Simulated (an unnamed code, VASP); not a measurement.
**Fe: VASP beside the unnamed code**

```
CELL_PARAMETERS angstrom
0.00000 1.78450 1.78450
3.56900 0.00000 3.56900
1.78450 1.78450 0.00000
ATOMIC_POSITIONS crystal
Fe 0.00000 0.00000 0.00000
Fe 0.00000 0.50000 0.00000
```

Alike in both runs: task single point; functional r2SCAN; k mesh 12 × 6 × 12; occupations fermi-dirac, width 0.1 eV; collinear spin.

```csv
,VASP,unnamed code
version,VASP 6.6.1,unnamed code
potentials or method,"VASP PAW PBE potentials, release 64 (Fe)","PAW, plane waves, scalar-relativistic"
plane-wave cutoff (eV),520,500
valence electrons in the cell,16,32
```

|  | VASP | unnamed code | unnamed code less VASP |
| --- | --- | --- | --- |
| pressure (GPa) | 3.2 | 3.1 | -0.17 |
| traceless stress, the component that is largest in VASP (GPa) | -5.20 | -5.25 | -0.055 |
| net moment per atom (μB) | 0.00 | 0.00 | 0.000 |
| size of the moment on the site where the two differ most (μB) | 2.52 | 2.51 | -0.008 |

VASP's potentials were made for PBE, not for r2SCAN. Site moments also hang on the region over which each program counts them. VASP's potentials hold 16 valence electrons a cell and the unnamed code's 32, so a difference there can come from the potentials and not from the codes. The unnamed code's warnings: stability check not made.
